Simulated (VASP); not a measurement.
# BAs in VASP: single point with PBE

Aim: the single point of BAs with PBE.

Program: VASP 6.6.1. These are calculated values, not measurements. Logs are shortened: lines on timing, memory, paths and dates and some standing lists are left out, and cuts for length are marked.

## Step 1: The cell of the first run

The cell holds a sheet with vacuum, 2 atoms: a = 3.384 Å, b = 3.384 Å, c = 23.800 Å, α = 90.00°, β = 90.00°, γ = 120.00°.

## Step 2: Single point, PBE

INCAR reads:

```
SYSTEM = BAs
ALGO = Normal
DIPOL = 0.5 0.5 0.294
EDIFF = 1E-6
ENCUT = 420
GGA = PE
GGA_COMPAT = .FALSE.
IDIPOL = 3
ISIF = 2
ISMEAR = 0
LASPH = .TRUE.
LCHARG = .TRUE.
LDIPOL = .TRUE.
LELF = .TRUE.
LREAL = .FALSE.
LVACPOTAV = .TRUE.
LVHAR = .TRUE.
LWAVE = .FALSE.
NBANDS = 11
NELM = 120
NELMDL = -8
PREC = Accurate
SIGMA = 0.03
```

KPOINTS reads:

```
k-points
0
G
  12 12 1
  0 0 0
```

POSCAR reads:

```
BAs
1.0
    3.3842336043      0.0000000000      0.0000000000
   -1.6921168021      2.9308322737      0.0000000000
    0.0000000000      0.0000000000     23.8000000000
B As
1 1
Direct
    0.3333333333      0.6666666667      0.2941176471
    0.6666666667      0.3333333333      0.2941176471
```

Potentials or basis: VASP PAW PBE potentials, release 64 (B, As).

On the command line:

```
cat potpaw_PBE.64/B/POTCAR potpaw_PBE.64/As/POTCAR > POTCAR
mpirun -np 1 vasp_std > vasp.out
```

OUTCAR:

```text
SYSTEM = BAs
   EDIFF = 1E-6
   ENCUT = 420
   GGA = PE
   ISIF = 2
   ISMEAR = 0
   LASPH = .TRUE.
   LREAL = .FALSE.
   NELM = 120
   NELMDL = -8
   PREC = Accurate

 ion  position               nearest neighbor table
   1  0.333  0.667  0.294-   2 1.95   2 1.95   2 1.95
   2  0.667  0.333  0.294-   1 1.95   1 1.95   1 1.95

  LATTYP: Found a hexagonal cell.
 ALAT       =     3.3842336043
 C/A-ratio  =     7.0326114515

  Lattice vectors:

 A1 = (   3.3842336043,   0.0000000000,   0.0000000000)
 A2 = (  -1.6921168021,   2.9308322737,   0.0000000000)
 A3 = (   0.0000000000,   0.0000000000,  23.8000000000)

Analysis of symmetry for initial positions (statically):
=====================================================================
 Subroutine PRICEL returns:
 Original cell was already a primitive cell.

 Routine SETGRP: Setting up the symmetry group for a
 hexagonal supercell.

 Subroutine GETGRP returns: Found 12 space group operations
 (whereof  6 operations were pure point group operations)
 out of a pool of 24 trial point group operations.

The static configuration has the point symmetry C_3v.
 The point group associated with its full space group is D_3h.

Analysis of symmetry for dynamics (positions and initial velocities):
=====================================================================
 Subroutine PRICEL returns:
 Original cell was already a primitive cell.

 Routine SETGRP: Setting up the symmetry group for a
 hexagonal supercell.

 Subroutine GETGRP returns: Found 12 space group operations
 (whereof  6 operations were pure point group operations)
 out of a pool of 24 trial point group operations.

The dynamic configuration has the point symmetry C_3v.
 The point group associated with its full space group is D_3h.

 Subroutine INISYM returns: Found 12 space group operations
 (whereof  6 operations are pure point group operations),
 and found     1 'primitive' translations

----------------------------------------------------------------------------------------

                                     Primitive cell

  volume of cell :     236.0632

  direct lattice vectors                    reciprocal lattice vectors
     3.384233604  0.000000000  0.000000000     0.295487876  0.170600005  0.000000000
    -1.692116802  2.930832274  0.000000000     0.000000000  0.341200010  0.000000000
     0.000000000  0.000000000 23.800000000     0.000000000  0.000000000  0.042016807

  length of vectors
     3.384233604  3.384233604 23.800000000     0.341200010  0.341200010  0.042016807

  position of ions in fractional coordinates (direct lattice)
     0.333333333  0.666666667  0.294117647
     0.666666667  0.333333333  0.294117647

  ion indices of the primitive-cell ions
   primitive index   ion index
                 1           1
                 2           2

----------------------------------------------------------------------------------------

 KPOINTS: k-points

Automatic generation of k-mesh.
 Grid dimensions read from file:
 generate k-points for:   12   12    1

 Generating k-lattice:

  Cartesian coordinates                     Fractional coordinates (reciprocal lattice)
     0.024623990  0.014216667  0.000000000     0.083333333  0.000000000  0.000000000
     0.000000000  0.028433334  0.000000000     0.000000000  0.083333333  0.000000000
     0.000000000  0.000000000  0.042016807     0.000000000  0.000000000  1.000000000

  Length of vectors
     0.028433334  0.028433334  0.042016807

  Shift w.r.t. Gamma in fractional coordinates (k-lattice)
     0.000000000  0.000000000  0.000000000

 Subroutine IBZKPT returns following result:
 ===========================================

 Found     19 irreducible k-points:

 Following reciprocal coordinates:
            Coordinates               Weight
  0.000000  0.000000  0.000000      1.000000
  0.083333 -0.000000  0.000000      6.000000
  0.166667  0.000000  0.000000      6.000000
  0.250000  0.000000  0.000000      6.000000
  0.333333  0.000000  0.000000      6.000000
  0.416667 -0.000000  0.000000      6.000000
[... 11 lines left out ...]
  0.333333  0.250000  0.000000     12.000000
  0.333333  0.333333  0.000000      2.000000
   k-points           NKPTS =     19   k-points in BZ     NKDIM =     19   number of bands    NBANDS=     11
   number of dos      NEDOS =    301   number of ions     NIONS =      2
   total plane-waves  NPLWV =  92160
   dimension x,y,z NGX =    24 NGY =   24 NGZ =  160
   dimension x,y,z NGXF=    48 NGYF=   48 NGZF=  320
   ions per type =               1   1
   NGX,Y,Z   is equivalent  to a cutoff of  11.79, 11.79, 11.18 a.u.
   NGXF,Y,Z  is equivalent  to a cutoff of  23.58, 23.58, 22.35 a.u.
 SYSTEM =  BAs
   PREC   = accura    normal or accurate (medium, high low for compatibility)
   ISTART =      0    job   : 0-new  1-cont  2-samecut
   ICHARG =      2    charge: 1-file 2-atom 10-const
   ISPIN  =      1    spin polarized calculation?
   LNONCOLLINEAR =      F non collinear calculations
   LSORBIT =      F    spin-orbit coupling
   LASPH  =      T    aspherical Exc in radial PAW
   ENCUT  =  420.0 eV  30.87 Ry    5.56 a.u.   5.66  5.66 39.77*2*pi/ulx,y,z
   NELM   =    120;   NELMIN=  2; NELMDL= -8     # of ELM steps
   EDIFF  = 0.1E-05   stopping-criterion for ELM
   LREAL  =      F    real-space projection
   EDIFFG = 0.1E-04   stopping-criterion for IOM
   NSW    =      0    number of steps for IOM
   IBRION =     -1    ionic relax: 0-MD 1-quasi-New 2-CG
   NFREE  =      0    steps in history (QN), initial steepest desc. (CG)
   ISIF   =      2    stress and relaxation
   ISYM   =      2    0-nonsym 1-usesym 2-fastsym
   POTIM  = 0.5000    time-step for ionic-motion
   TEBEG  =    0.0;   TEEND  =   0.0 temperature during run
   PSTRESS=    0.0 pullay stress
   NELECT =       8.0000    total number of electrons
   NUPDOWN=      -1.0000    fix difference up-down
   EMIN   =  10.00;   EMAX   =-10.00  energy-range for DOS
   EFERMI =   0.00;   METHOD = LEGACY
   ISMEAR =     0;   SIGMA  =   0.03  broadening in eV -4-tet -1-fermi 0-gaus
   EFERMI_NEDOS =   21; number of points for ismear=-14 and -15
   IALGO  =     38    algorithm
   IMIX   =      4    mixing-type and parameters
     AMIX     =   0.40;   BMIX     =  1.00
     AMIX_MAG =   1.60;   BMIX_MAG =  1.00
  volume/ion in A,a.u.               =     118.03       796.52
  Fermi-wavevector in a.u.,A,eV,Ry     =   0.529780  1.001139  3.818702  0.280667
  Thomas-Fermi vector in A             =   1.552035
   LORBIT       =      0    0 simple, 1 ext, 2 COOP (PROOUT), +10 PAW based schemes
   GGA     = PE    functional components
   LHFCALC =     F    Hartree Fock is set to
   AEXX    =    0.0000 exact exchange contribution
   IVDW    =     0    specifies the selected vdW correction
   LEPSILON=     F    determine dielectric tensor
   LRPA    =     F    only Hartree local field effects (RPA)
 non-spin polarized calculation
 Gauss-broadening in eV      SIGMA  =   0.03
  energy-cutoff  :      420.00
  volume of cell :      236.06
 maximum number of plane-waves:      4651
 NGX is ok and might be reduce to    24

 dipolmoment           0.000000      0.000000     -0.000000 electrons x Angstroem

 number of electron       7.9999998 magnetization

 dipolmoment           0.000000      0.000000      0.000000 electrons x Angstroem

 Free energy of the ion-electron system (eV)
  ---------------------------------------------------
  ext. energy  EPLUGINS =         0.00000000
  ---------------------------------------------------
  free energy    TOTEN  =       -10.64278671 eV

  energy without entropy =      -10.64278671  energy(sigma->0) =      -10.64278671

 E-fermi :  -3.5324     XC(G=0):  -1.8167

 val. band max:       -3.6669140507   @ k =   0.3333   0.3333   0.0000
 cond. band min:      -2.9179389439   @ k =   0.3333   0.3333   0.0000
 fundamental gap:      0.7489751068
 Fermi energy:        -3.5323503512

 k-point     1 :       0.0000    0.0000    0.0000
  band No.  band energies     occupation
      1     -17.4825      2.00000
      2      -7.5904      2.00000
      3      -5.1967      2.00000
      4      -5.1967      2.00000
      5      -0.0660      0.00000
      6       0.1399      0.00000
      7       0.9756      0.00000
      8       1.1446      0.00000
      9       1.1446      0.00000
     10       1.3154      0.00000
     11       1.9322      0.00000

 k-point     2 :       0.0833   -0.0000    0.0000
  band No.  band energies     occupation
      1     -17.3863      2.00000
      2      -7.4817      2.00000
      3      -5.8316      2.00000
      4      -5.4067      2.00000
      5       0.0648      0.00000
      6       0.2851      0.00000
      7       1.0930      0.00000
      8       1.4000      0.00000
      9       1.4492      0.00000
     10       1.5645      0.00000
     11       2.0492      0.00000

 k-point     3 :       0.1667    0.0000    0.0000
  band No.  band energies     occupation
      1     -17.1013      2.00000
      2      -7.2099      2.00000
      3      -7.1586      2.00000
      4      -5.8934      2.00000
      5      -0.0229      0.00000
      6       0.4568      0.00000
      7       1.4353      0.00000
      8       1.7985      0.00000
      9       2.2971      0.00000
     10       2.5285      0.00000
     11       2.5459      0.00000
[... 197 lines left out ...]
 k-point    18 :       0.3333    0.2500    0.0000
  band No.  band energies     occupation
      1     -14.7662      2.00000
      2     -11.5049      2.00000
      3      -9.2845      2.00000
      4      -4.1562      2.00000
      5      -2.4496      0.00000
      6       2.2553      0.00000
      7       3.0227      0.00000
      8       4.0768      0.00000
      9       4.8645      0.00000
     10       5.5663      0.00000
     11       5.8026      0.00000

 k-point    19 :       0.3333    0.3333    0.0000
  band No.  band energies     occupation
      1     -14.5851      2.00000
      2     -11.5645      2.00000
      3      -9.6512      2.00000
      4      -3.6669      2.00000
      5      -2.9179      0.00000
      6       2.7319      0.00000
      7       2.9241      0.00000
      8       4.7841      0.00000
      9       5.4584      0.00000
     10       5.8256      0.00000
     11       6.2237      0.00000

------------------------ aborting loop because EDIFF is reached ----------------------------------------

  FORCE on cell =-STRESS in cart. coord.  units (eV):
  Direction    XX          YY          ZZ          XY          YZ          ZX
  --------------------------------------------------------------------------------------
  -------------------------------------------------------------------------------------
  Total        0.1918965      0.1918965     -0.0058766      0.0000000     -0.0000000     -0.0000000
  in kB        1.3024151      1.3024151     -0.0398851      0.0000000     -0.0000000     -0.0000000
  external PRESSURE =       0.8549817 kB  Pullay stress =       0.0000000 kB

 VOLUME and BASIS-vectors are now :
 -----------------------------------------------------------------------------
  energy-cutoff  :      420.00
  volume of cell :      236.06
      direct lattice vectors                 reciprocal lattice vectors
     3.384233604  0.000000000  0.000000000     0.295487876  0.170600005  0.000000000
    -1.692116802  2.930832274  0.000000000     0.000000000  0.341200010  0.000000000
     0.000000000  0.000000000 23.800000000     0.000000000  0.000000000  0.042016807

 POSITION                                       TOTAL-FORCE (eV/Angst)
 -----------------------------------------------------------------------------------
     -0.00000      1.95389      7.00000        -0.000000     -0.000000      0.000000
      1.69212      0.97694      7.00000         0.000000      0.000000      0.000000
 -----------------------------------------------------------------------------------
    total drift:                                0.000001     -0.000000      0.000003

  FREE ENERGIE OF THE ION-ELECTRON SYSTEM (eV)
  ---------------------------------------------------
  free  energy   TOTEN  =       -10.6427867148 eV

  energy  without entropy=      -10.6427867148  energy(sigma->0) =      -10.64278671

 vacuum level on the upper side and lower side of the slab         1.234         1.234
```

Wall time 51 s (1 thread of AMD EPYC 7R13 (Zen 3), shared host); peak memory 0.26 GiB.

What came out:

```yaml
Free_energy: -10.6428 eV
Band_gap_on_the_k_mesh: 0.75 eV
```

Caveat: semilocal functionals underestimate gaps, and a narrow one can read as zero.
